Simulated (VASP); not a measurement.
Here is a VASP 6.6.1 calculation.

INCAR

```
PREC     = Accurate       # precision mode
ENCUT    = 500            # plane-wave cutoff, eV
EDIFF    = 1E-6           # SCF threshold, eV
ISMEAR   = 0              # smearing method
SIGMA    = 0.05           # smearing width, eV
LREAL    = False          # projectors in reciprocal space
LASPH    = True           # aspherical terms in the spheres
NELM     = 120            # most SCF steps
ALGO     = Normal         # electronic algorithm
ISIF     = 2              # what is computed and relaxed
LWAVE    = False          # write WAVECAR
LCHARG   = False          # write CHGCAR
GGA      = PS             # functional
NBANDS   = 28             # bands
GGA_COMPAT= False
```

KPOINTS

```
regular mesh
0
Gamma
  4 4 4
```

The input POSCAR:

```
Ca3SiS
1.0
    5.5707776162      0.0000000000      0.0000000000
    0.0000000000      5.5707776162      0.0000000000
    0.0000000000      0.0000000000      5.5707776162
Si S Ca
1 1 3
Direct
    0.0000000000      0.0000000000      0.0000000000
    0.5000000000      0.5000000000      0.5000000000
    0.5000000000      0.5000000000      0.0000000000
    0.5000000000      0.0000000000      0.5000000000
    0.0000000000      0.5000000000      0.5000000000
```

Potentials or basis: VASP PAW PBE potentials, release 64 (Si, S, Ca_sv).

The run is started by

```console
$ cat potpaw_PBE.64/Si/POTCAR potpaw_PBE.64/S/POTCAR potpaw_PBE.64/Ca_sv/POTCAR > POTCAR
$ mpirun -np 1 vasp_std > vasp.out
```

What does it give for the pressure?

-6.0 GPa.

Estimate the band gap on the k mesh.

zero (filled and empty bands touch).

Caveat: the cell stands under tension; semilocal functionals underestimate gaps, and a narrow one can read as zero; the PAW data sets were made with another functional, which shifts forces and pressure a little.

Run time: the PBEsol single point behind this (5 atoms in its input) took 1.7 min on one MPI rank of Intel Xeon 8259CL. The host was shared, so the time is rough.
